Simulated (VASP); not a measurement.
Wanted: the native input for a VASP 6.6.1 run.

* Task: single point
* Functional: PBE
* Potentials or basis: VASP PAW PBE potentials, release 64 (La, Sc_sv, O)
* Cutoff: 600 eV
* k mesh: 4 × 4 × 4
* Occupations: fermi-dirac, width 0.02 eV
* Spin: no spin polarisation
* Dipole correction: no
* Further INCAR settings: ALGO = Normal; EDIFF = 1e-06; NBANDS = 96

The structure of LaScO3 lies in POSCAR:

```
LaScO3
1.0
    5.7959041260      0.0000000000      0.0000000000
    0.0000000000      8.0960934062      0.0000000000
    0.0000000000      0.0000000000      5.6783845525
La Sc O
4 4 12
Direct
    0.9560935503      0.2500000000      0.0109150152
    0.5439064497      0.7500000000      0.5109150152
    0.4560935503      0.2500000000      0.4890849848
    0.0439064497      0.7500000000      0.9890849848
    0.5000000000      0.0000000000      0.0000000000
    0.0000000000      0.0000000000      0.5000000000
    0.0000000000      0.5000000000      0.5000000000
    0.5000000000      0.5000000000      0.0000000000
    0.5321522222      0.2500000000      0.9020175312
    0.9678477778      0.7500000000      0.4020175312
    0.0321522222      0.2500000000      0.5979824688
    0.4678477778      0.7500000000      0.0979824688
    0.2958309834      0.9478736458      0.7042926353
    0.2041690166      0.0521263542      0.2042926353
    0.7958309834      0.5521263542      0.7957073647
    0.7041690166      0.4478736458      0.2957073647
    0.7041690166      0.0521263542      0.2957073647
    0.7958309834      0.9478736458      0.7957073647
    0.2041690166      0.4478736458      0.2042926353
    0.2958309834      0.5521263542      0.7042926353
```

The input as run:

INCAR

```
PREC = Accurate
ENCUT = 600
EDIFF = 1E-6
ISMEAR = -1
SIGMA = 0.02
LREAL = False
LASPH = True
NELM = 200
ALGO = Normal
ISIF = 2
LWAVE = False
LCHARG = False
GGA = PE
NBANDS = 96
GGA_COMPAT = False
LMAXMIX = 6
```

KPOINTS

```
regular mesh
0
Gamma
  4 4 4
```

Potentials or basis: VASP PAW PBE potentials, release 64 (La, Sc_sv, O).

Launch:

```sh
$ cat potpaw_PBE.64/La/POTCAR potpaw_PBE.64/Sc_sv/POTCAR potpaw_PBE.64/O/POTCAR > POTCAR
$ mpirun -np 1 vasp_std > vasp.out
```

It gave:

```
Pressure               : 2.6 GPa
Largest force          : 0.130 eV/Å
Band gap on the k mesh : 3.93 eV
```

Caveat: spin-orbit coupling is left out, which moves the levels of the heavy elements.

It took 32 min on 1 thread of Intel(R) Xeon(R) Platinum 8259CL CPU @ 2.50GHz (Skylake/Cascade Lake), with other jobs on the host, peak memory 0.85 GiB.
